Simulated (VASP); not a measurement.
# NdZrS2 (P-6m2) in VASP: further runs

NdZrS2 is run at these levels: PBE; tasks: single point, relaxation of cell and atoms.

All numbers are computed with VASP 6.6.1; they aren't measurements. Logs are shortened: lines on timing, memory, paths and dates and some standing lists are left out, and cuts for length are marked.

**1. The cell of the first run**

The structure is hexagonal, space group P-6m2 (No. 187). The conventional cell has a = 3.632 Å, b = 3.632 Å, c = 7.272 Å, α = 90.00°, β = 90.00°, γ = 120.00°. Within 3.8 Å of Nd (site symmetry -6m2) lie 6 S at 2.90 Å and 6 Nd at 3.63 Å and 2 Zr at 3.64 Å. Within 3.7 Å of Zr (site symmetry -6m2) lie 6 S at 2.66 Å and 6 Zr at 3.63 Å and 2 Nd at 3.64 Å. Within 3.7 Å of S (site symmetry 3m) lie 3 Zr at 2.66 Å and 3 Nd at 2.90 Å and 7 S at 3.26 to 3.63 Å.

The cell was generated, and may not be a known phase.

**2. Single point, PBE**

Contents of INCAR:

```
SYSTEM = NdZrS2
PREC = Accurate ; ENCUT = 520
EDIFF = 1E-6 ; ISMEAR = 0
SIGMA = 0.2 ; LREAL = .FALSE.
LASPH = .TRUE. ; NELM = 80
ALGO = Normal ; ISIF = 2
LWAVE = .FALSE. ; LCHARG = .TRUE.
GGA = PE ; LELF = .TRUE.
LVHAR = .TRUE. ; NBANDS = 27
```

Contents of KPOINTS:

```
regular mesh
0
G
  6 6 3
  0 0 0
```

Contents of POSCAR:

```
NdZrS2
1.0
    3.6323596311      0.0000000027      0.0000000000
   -1.8161798178      3.1457157149      0.0000000000
    0.0000000000      0.0000000000      7.2718395574
Nd Zr S
1 1 2
Direct
    0.6666666667      0.3333333333      0.5000000000
    0.6666666667      0.3333333333      0.0000000000
    0.3333333333      0.6666666667      0.2241752868
    0.3333333333      0.6666666667      0.7758247132
```

Potentials or basis: VASP PAW PBE potentials, release 64 (Nd, Zr_sv, S).

Started as:

```sh
cat potpaw_PBE.64/Nd/POTCAR potpaw_PBE.64/Zr_sv/POTCAR potpaw_PBE.64/S/POTCAR > POTCAR
mpirun -np 1 vasp_std > vasp.out
```

OUTCAR:

```text
SYSTEM = NdZrS2
   PREC = Accurate
   ENCUT = 520
   EDIFF = 1E-6
   ISMEAR = 0
   LREAL = .FALSE.
   LASPH = .TRUE.
   NELM = 80
   ISIF = 2
   GGA = PE

 ion  position               nearest neighbor table
   1  0.667  0.333  0.500-   3 2.90   4 2.90   3 2.90   4 2.90   3 2.90   4 2.90   2 3.64   2 3.64

   2  0.667  0.333  0.000-   3 2.66   4 2.66   3 2.66   4 2.66   3 2.66   4 2.66   1 3.64   1 3.64

   3  0.333  0.667  0.224-   2 2.66   2 2.66   2 2.66   1 2.90   1 2.90   1 2.90
   4  0.333  0.667  0.776-   2 2.66   2 2.66   2 2.66   1 2.90   1 2.90   1 2.90

  LATTYP: Found a hexagonal cell.
 ALAT       =     3.6323596311
 C/A-ratio  =     2.0019602396

  Lattice vectors:

 A1 = (   3.6323596311,   0.0000000027,   0.0000000000)
 A2 = (  -1.8161798178,   3.1457157149,   0.0000000000)
 A3 = (   0.0000000000,   0.0000000000,   7.2718395574)

Analysis of symmetry for initial positions (statically):
=====================================================================
 Subroutine PRICEL returns:
 Original cell was already a primitive cell.

 Routine SETGRP: Setting up the symmetry group for a
 hexagonal supercell.

 Subroutine GETGRP returns: Found 12 space group operations
 (whereof 12 operations were pure point group operations)
 out of a pool of 24 trial point group operations.

The static configuration has the point symmetry D_3h.

Analysis of symmetry for dynamics (positions and initial velocities):
=====================================================================
 Subroutine PRICEL returns:
 Original cell was already a primitive cell.

 Routine SETGRP: Setting up the symmetry group for a
 hexagonal supercell.

 Subroutine GETGRP returns: Found 12 space group operations
 (whereof 12 operations were pure point group operations)
 out of a pool of 24 trial point group operations.

The dynamic configuration has the point symmetry D_3h.

 Subroutine INISYM returns: Found 12 space group operations
 (whereof 12 operations are pure point group operations),
 and found     1 'primitive' translations

----------------------------------------------------------------------------------------

                                     Primitive cell

  volume of cell :      83.0907

  direct lattice vectors                    reciprocal lattice vectors
     3.632359631  0.000000003  0.000000000     0.275303137  0.158946340  0.000000000
    -1.816179818  3.145715715  0.000000000    -0.000000000  0.317892680  0.000000000
     0.000000000  0.000000000  7.271839557     0.000000000  0.000000000  0.137516785

  length of vectors
     3.632359631  3.632359631  7.271839557     0.317892680  0.317892680  0.137516785

  position of ions in fractional coordinates (direct lattice)
     0.666666667  0.333333333  0.500000000
     0.666666667  0.333333333  0.000000000
     0.333333333  0.666666667  0.224175287
     0.333333333  0.666666667  0.775824713

  ion indices of the primitive-cell ions
   primitive index   ion index
                 1           1
                 2           2
                 3           3
                 4           4

----------------------------------------------------------------------------------------

 KPOINTS: regular mesh

Automatic generation of k-mesh.
 Grid dimensions read from file:
 generate k-points for:    6    6    3

 Generating k-lattice:

  Cartesian coordinates                     Fractional coordinates (reciprocal lattice)
     0.045883856  0.026491057  0.000000000     0.166666667  0.000000000  0.000000000
    -0.000000000  0.052982113  0.000000000     0.000000000  0.166666667  0.000000000
     0.000000000  0.000000000  0.045838928     0.000000000  0.000000000  0.333333333

  Length of vectors
     0.052982113  0.052982113  0.045838928

  Shift w.r.t. Gamma in fractional coordinates (k-lattice)
     0.000000000  0.000000000  0.000000000

 Subroutine IBZKPT returns following result:
 ===========================================

 Found     14 irreducible k-points:

 Following reciprocal coordinates:
            Coordinates               Weight
  0.000000  0.000000  0.000000      1.000000
  0.166667 -0.000000  0.000000      6.000000
  0.333333 -0.000000  0.000000      6.000000
  0.500000 -0.000000  0.000000      3.000000
  0.166667  0.166667  0.000000      6.000000
  0.333333  0.166667  0.000000     12.000000
  0.333333  0.333333  0.000000      2.000000
  0.000000  0.000000  0.333333      2.000000
  0.166667 -0.000000  0.333333     12.000000
  0.333333 -0.000000  0.333333     12.000000
  0.500000 -0.000000  0.333333      6.000000
  0.166667  0.166667  0.333333     12.000000
  0.333333  0.166667  0.333333     24.000000
  0.333333  0.333333  0.333333      4.000000
   k-points           NKPTS =     14   k-points in BZ     NKDIM =     14   number of bands    NBANDS=     27
   number of dos      NEDOS =    301   number of ions     NIONS =      4
   total plane-waves  NPLWV =  42336
   dimension x,y,z NGX =    28 NGY =   28 NGZ =   54
   dimension x,y,z NGXF=    56 NGYF=   56 NGZF=  108
   ions per type =               1   1   2
   NGX,Y,Z   is equivalent  to a cutoff of  12.82, 12.82, 12.35 a.u.
   NGXF,Y,Z  is equivalent  to a cutoff of  25.63, 25.63, 24.69 a.u.
 SYSTEM =  NdZrS2
   PREC   = accura    normal or accurate (medium, high low for compatibility)
   ISTART =      0    job   : 0-new  1-cont  2-samecut
   ICHARG =      2    charge: 1-file 2-atom 10-const
   ISPIN  =      1    spin polarized calculation?
   LNONCOLLINEAR =      F non collinear calculations
   LSORBIT =      F    spin-orbit coupling
   LASPH  =      T    aspherical Exc in radial PAW
   ENCUT  =  520.0 eV  38.22 Ry    6.18 a.u.   6.75  6.75 13.52*2*pi/ulx,y,z
   NELM   =     80;   NELMIN=  2; NELMDL= -5     # of ELM steps
   EDIFF  = 0.1E-05   stopping-criterion for ELM
   LREAL  =      F    real-space projection
   EDIFFG = 0.1E-04   stopping-criterion for IOM
   NSW    =      0    number of steps for IOM
   IBRION =     -1    ionic relax: 0-MD 1-quasi-New 2-CG
   NFREE  =      0    steps in history (QN), initial steepest desc. (CG)
   ISIF   =      2    stress and relaxation
   ISYM   =      2    0-nonsym 1-usesym 2-fastsym
   POTIM  = 0.5000    time-step for ionic-motion
   TEBEG  =    0.0;   TEEND  =   0.0 temperature during run
   PSTRESS=    0.0 pullay stress
   NELECT =      38.0000    total number of electrons
   NUPDOWN=      -1.0000    fix difference up-down
   EMIN   =  10.00;   EMAX   =-10.00  energy-range for DOS
   EFERMI =   0.00;   METHOD = LEGACY
   ISMEAR =     0;   SIGMA  =   0.20  broadening in eV -4-tet -1-fermi 0-gaus
   EFERMI_NEDOS =   21; number of points for ismear=-14 and -15
   IALGO  =     38    algorithm
   IMIX   =      4    mixing-type and parameters
     AMIX     =   0.40;   BMIX     =  1.00
     AMIX_MAG =   1.60;   BMIX_MAG =  1.00
  volume/ion in A,a.u.               =      20.77       140.18
  Fermi-wavevector in a.u.,A,eV,Ry     =   1.261300  2.383512 21.645215  1.590878
  Thomas-Fermi vector in A             =   2.394766
   LORBIT       =      0    0 simple, 1 ext, 2 COOP (PROOUT), +10 PAW based schemes
   GGA     = PE    functional components
   LHFCALC =     F    Hartree Fock is set to
   AEXX    =    0.0000 exact exchange contribution
   IVDW    =     0    specifies the selected vdW correction
   LEPSILON=     F    determine dielectric tensor
   LRPA    =     F    only Hartree local field effects (RPA)
 non-spin polarized calculation
 Gauss-broadening in eV      SIGMA  =   0.20
  energy-cutoff  :      520.00
  volume of cell :       83.09
 maximum number of plane-waves:      2259
 NGX is ok and might be reduce to    28
   NGX = 13   NGY = 13   NGZ = 27

 number of electron      37.9999997 magnetization

 Free energy of the ion-electron system (eV)
  ---------------------------------------------------
  ext. energy  EPLUGINS =         0.00000000
  ---------------------------------------------------
  free energy    TOTEN  =       -28.50144594 eV

  energy without entropy =      -28.06690439  energy(sigma->0) =      -28.28417517

 E-fermi :   7.9530     XC(G=0): -10.8519

 val. band max:        7.9516324724   @ k =   0.5000  -0.0000   0.0000
 cond. band min:       7.9560811450   @ k =   0.3333   0.1667   0.0000
 fundamental gap:      0.0044486727
 Fermi energy:         7.9529909265

 k-point     1 :       0.0000    0.0000    0.0000
  band No.  band energies     occupation
      1     -41.4832      2.00000
      2     -29.1380      2.00000
      3     -19.5917      2.00000
      4     -19.4258      2.00000
      5     -19.4258      2.00000
      6     -10.8693      2.00000
[... 19 lines left out ...]
     26       8.8160      0.00000
     27      10.0059      0.00000

 k-point     2 :       0.1667   -0.0000    0.0000
  band No.  band energies     occupation
      1     -41.4780      2.00000
      2     -29.1117      2.00000
      3     -19.5755      2.00000
      4     -19.4959      2.00000
      5     -19.4411      2.00000
      6     -10.7766      2.00000
[... 19 lines left out ...]
     26       9.3712      0.00000
     27      10.0379      0.00000

 k-point     3 :       0.3333   -0.0000    0.0000
  band No.  band energies     occupation
      1     -41.4674      2.00000
      2     -29.0586      2.00000
      3     -19.6326      2.00000
      4     -19.5427      2.00000
      5     -19.4714      2.00000
      6     -10.8845      2.00000
[... 19 lines left out ...]
     26      10.2869      0.00000
     27      10.4181      0.00000

 k-point     4 :       0.5000   -0.0000    0.0000
  band No.  band energies     occupation
      1     -41.4621      2.00000
      2     -29.0317      2.00000
      3     -19.6993      2.00000
      4     -19.5263      2.00000
      5     -19.4864      2.00000
      6     -11.1330      2.00000
[... 19 lines left out ...]
     26      10.2728      0.00000
     27      10.8072      0.00000
[... 216 lines left out ...]
      4     -19.5494      2.00000
      5     -19.4768      2.00000
      6     -10.7015      2.00000
[... 19 lines left out ...]
     26       9.3303      0.00000
     27       9.8527      0.00000

 k-point    13 :       0.3333    0.1667    0.3333
  band No.  band energies     occupation
      1     -41.4621      2.00000
      2     -29.0318      2.00000
      3     -19.6658      2.00000
      4     -19.5250      2.00000
      5     -19.5212      2.00000
      6     -11.0057      2.00000
[... 19 lines left out ...]
     26       9.7411      0.00000
     27      10.4827      0.00000

 k-point    14 :       0.3333    0.3333    0.3333
  band No.  band energies     occupation
      1     -41.4594      2.00000
      2     -29.0183      2.00000
      3     -19.6390      2.00000
      4     -19.5901      2.00000
      5     -19.5169      2.00000
      6     -10.8921      2.00000
[... 19 lines left out ...]
     26       9.6384      0.00000
     27      10.2523      0.00000

------------------------ aborting loop because EDIFF is reached ----------------------------------------

  FORCE on cell =-STRESS in cart. coord.  units (eV):
  Direction    XX          YY          ZZ          XY          YZ          ZX
  --------------------------------------------------------------------------------------
  -------------------------------------------------------------------------------------
  Total       -1.5483367     -1.5483367     -0.7290944     -0.0000000      0.0000000      0.0000000
  in kB      -29.8554334    -29.8554334    -14.0585888     -0.0000000      0.0000000      0.0000000
  external PRESSURE =     -24.5898185 kB  Pullay stress =       0.0000000 kB

 VOLUME and BASIS-vectors are now :
 -----------------------------------------------------------------------------
  energy-cutoff  :      520.00
  volume of cell :       83.09
      direct lattice vectors                 reciprocal lattice vectors
     3.632359631  0.000000003  0.000000000     0.275303137  0.158946340  0.000000000
    -1.816179818  3.145715715  0.000000000    -0.000000000  0.317892680  0.000000000
     0.000000000  0.000000000  7.271839557     0.000000000  0.000000000  0.137516785

 POSITION                                       TOTAL-FORCE (eV/Angst)
 -----------------------------------------------------------------------------------
      1.81618      1.04857      3.63592         0.000000      0.000000      0.000000
      1.81618      1.04857      0.00000         0.000000      0.000000      0.000000
     -0.00000      2.09714      1.63017        -0.000000      0.000000      0.085841
     -0.00000      2.09714      5.64167        -0.000000     -0.000000     -0.085841
 -----------------------------------------------------------------------------------
    total drift:                               -0.000000      0.000000      0.000000

  FREE ENERGIE OF THE ION-ELECTRON SYSTEM (eV)
  ---------------------------------------------------
  free  energy   TOTEN  =       -28.5014459394 eV

  energy  without entropy=      -28.0669043948  energy(sigma->0) =      -28.28417517
```

It took 46 s on 1 thread of Intel Xeon 6975P-C (Granite Rapids), shared host; peak memory 0.21 GiB.

Results:

| Property | Result |
| --- | --- |
| Free energy | -28.5014 eV |
| Pressure | -2.5 GPa |
| Largest force | 0.086 eV/Å |
| Band gap on the k mesh | zero (bands 19 and 20 overlap by 0.09 eV) |

Forces on the atoms (eV/Å):
```
Nd   0.000  0.000  0.000
Zr   0.000  0.000  0.000
S    0.000  0.000  0.086
S    0.000  0.000 -0.086
```

Stress tensor (GPa, compression positive):
```
-2.99  0.00  0.00
 0.00 -2.99  0.00
 0.00  0.00 -1.41
```

Caveat: spin-orbit coupling is left out, which moves the levels of the heavy elements; the run has no spin polarisation; semilocal functionals describe open f shells poorly, which spoils levels, moments and volumes. Spin polarisation is off, so any magnetic state and its effect on volume and gap are missing.

**3. Relaxation of cell and atoms, PBE**

This run uses another cell than the first one, of 22.80 Å³/atom.

Contents of INCAR:

```
  PREC = Accurate
  ENCUT = 600
  EDIFF = 1E-6
  ISMEAR = 0
  SIGMA = 0.2
  LREAL = False
  LASPH = True
  NELM = 60
  ALGO = Normal
  ISIF = 3
  LWAVE = False
  LCHARG = False
  GGA = PE
  IBRION = 2
  NSW = 36
  EDIFFG = -0.08
```

Contents of KPOINTS:

```
regular mesh
0
Gamma
  6 6 3
```

Contents of POSCAR:

```
NdZrS2
1.0
    3.9366871700      0.0000000000      0.0000000000
   -1.9683435900      3.4092711000      0.0000000000
    0.0000000000      0.0000000000      6.7940973800
Nd Zr S
1 1 2
Direct
    0.6666666700      0.3333333300      0.5000000000
    0.6666666700      0.3333333300      0.0000000000
    0.3333333300      0.6666666700      0.3678031600
    0.3333333300      0.6666666700      0.6321968400
```

Potentials or basis: VASP PAW PBE potentials, release 64 (Nd, Zr_sv, S).

Started as:

```sh
cat potpaw_PBE.64/Nd/POTCAR potpaw_PBE.64/Zr_sv/POTCAR potpaw_PBE.64/S/POTCAR > POTCAR
mpirun -np 1 vasp_std > vasp.out
```

OUTCAR:

```text
PREC = Accurate
   ENCUT = 600
   EDIFF = 1E-6
   ISMEAR = 0
   LREAL = False
   LASPH = True
   NELM = 60
   ISIF = 3
   GGA = PE
   IBRION = 2
   NSW = 36
   EDIFFG = -0.08

 ion  position               nearest neighbor table
   1  0.667  0.333  0.500-   3 2.44   4 2.44   3 2.44   4 2.44   3 2.44   4 2.44   2 3.40   2 3.40

   2  0.667  0.333  0.000-   1 3.40   1 3.40
   3  0.333  0.667  0.368-   4 1.80   1 2.44   1 2.44   1 2.44
   4  0.333  0.667  0.632-   3 1.80   1 2.44   1 2.44   1 2.44

  LATTYP: Found a hexagonal cell.
 ALAT       =     3.9366871700
 C/A-ratio  =     1.7258413195

  Lattice vectors:

 A1 = (   3.9366871700,   0.0000000000,   0.0000000000)
[... 255 lines left out ...]
  -------------------------------------------------------------------------------------
  Total     -237.9764067   -237.9764076   -231.2358314      0.0000006      0.0000000      0.0000000
  in kB    -1024.3644545  -1024.3644585   -995.3497896      0.0000025      0.0000000      0.0000000
  external PRESSURE =   -1014.6929009 kB  Pullay stress =       0.0000000 kB
[... 764 lines left out ...]
     22      10.5260      0.12009
     23      10.6781      0.00854

[... ionic steps 4 to 19 ...]

--------------------------------------- Ionic step       20  -------------------------------------------

 number of electron      37.9999998 magnetization

------------------------ aborting loop because EDIFF is reached ----------------------------------------
[... 71 lines left out ...]
--------------------------------------- Ionic step       22  -------------------------------------------

 number of electron      37.9999999 magnetization

 Free energy of the ion-electron system (eV)
  ---------------------------------------------------
  ext. energy  EPLUGINS =         0.00000000
  ---------------------------------------------------
  free energy    TOTEN  =       -28.52815534 eV

  energy without entropy =      -28.11679330  energy(sigma->0) =      -28.32247432

 E-fermi :   8.2147     XC(G=0): -11.0019

 val. band max:        8.2064741654   @ k =   0.1667   0.0000   0.3333
 cond. band min:       8.2163214050   @ k =   0.3333   0.1667   0.3333
 fundamental gap:      0.0098472396
 Fermi energy:         8.2147120337
[... 393 lines left out ...]
  FREE ENERGIE OF THE ION-ELECTRON SYSTEM (eV)
  ---------------------------------------------------
  free  energy   TOTEN  =       -28.5281553354 eV

  energy  without entropy=      -28.1167932982  energy(sigma->0) =      -28.32247432

 reached required accuracy - stopping structural energy minimisation
```

OSZICAR:

```text
N       E                     dE             d eps       ncg     rms          rms(c)
DAV:   1     0.437278888078E+03    0.43728E+03   -0.18406E+04   763   0.397E+03
DAV:   2     0.383693742744E+02   -0.39891E+03   -0.38931E+03  1055   0.568E+02
DAV:   3    -0.196232596852E+02   -0.57993E+02   -0.57238E+02  1257   0.281E+02
DAV:   4    -0.245167973454E+02   -0.48935E+01   -0.48112E+01  1244   0.486E+01
[... 641 lines left out ...]
DAV:  57    -0.265725340726E+02    0.79467E-01   -0.85082E-01  1096   0.890E+00    0.506E+00
DAV:  58    -0.265704382303E+02    0.20958E-02   -0.37698E-02  1185   0.170E+00    0.440E+00
DAV:  59    -0.265704060113E+02    0.32219E-04   -0.25587E-03   968   0.251E-01    0.444E+00
DAV:  60    -0.265713017146E+02   -0.89570E-03   -0.22167E-03  1172   0.349E-01
  11 F= -.26571302E+02 E0= -.26392280E+02  d E =-.350703E+01
       N       E
```

It took 26 min on 1 thread of Intel Xeon 6975P-C (Granite Rapids), shared host; peak memory 0.26 GiB.

What came out:

```yaml
Free_energy: -28.5282 eV
Relaxed_volume: 20.17 Å³/atom
Relaxed_cell: a = 3.577 Å, b = 3.577 Å, c = 7.282 Å, α = 90.00°, β = 90.00°, γ = 120.00°
Space_group_after_relaxing_to_0.1_Å: P-6m2 (No. 187)
Pressure_after_relaxing: -0.2 GPa
Largest_force_after_relaxing: 0.076 eV/Å
Band_gap_on_the_k_mesh: zero (bands 19 and 20 overlap by 0.11 eV)
```

Forces in eV/Å, atoms in the order of the input:
```
Nd   0.000  0.000  0.000
Zr   0.000  0.000  0.000
S    0.000  0.000 -0.076
S    0.000  0.000  0.076
```

Stress tensor (GPa, compression positive):
```
-0.30  0.00  0.00
 0.00 -0.30  0.00
 0.00  0.00  0.04
```

Final structure:
```yaml
crystal:
  lattice:
    - [3.57706, 0.00000, 0.00000]
    - [-1.78853, 3.09783, 0.00000]
    - [0.00000, 0.00000, 7.28245]
  atoms:
    - { symbol: Nd, position: [0.66667, 0.33333, 0.50000] }
    - { symbol: Zr, position: [0.66667, 0.33333, 0.00000] }
    - { symbol: S, position: [0.33333, 0.66667, 0.22679] }
    - { symbol: S, position: [0.33333, 0.66667, 0.77321] }
```

Levels at points of the mesh, in eV from the Fermi level:
```csv
k point,band 16,band 17,band 18,band 19,band 20,band 21
"(0.00, 0.00, 0.00)",-2.83,-1.81,-0.23,0.12,0.12,0.12
"(0.50, 0.00, 0.00)",-3.05,-1.51,-0.01,0.02,0.05,0.16
```

Caveat: the highest band is partly filled, so the run has too few bands; spin-orbit coupling is left out, which moves the levels of the heavy elements; the run has no spin polarisation; semilocal functionals describe open f shells poorly, which spoils levels, moments and volumes; the relaxation stopped at a loose force limit of 0.08 eV/Å, so its end isn't a converged minimum. Spin polarisation is off, so any magnetic state and its effect on volume and gap are missing.
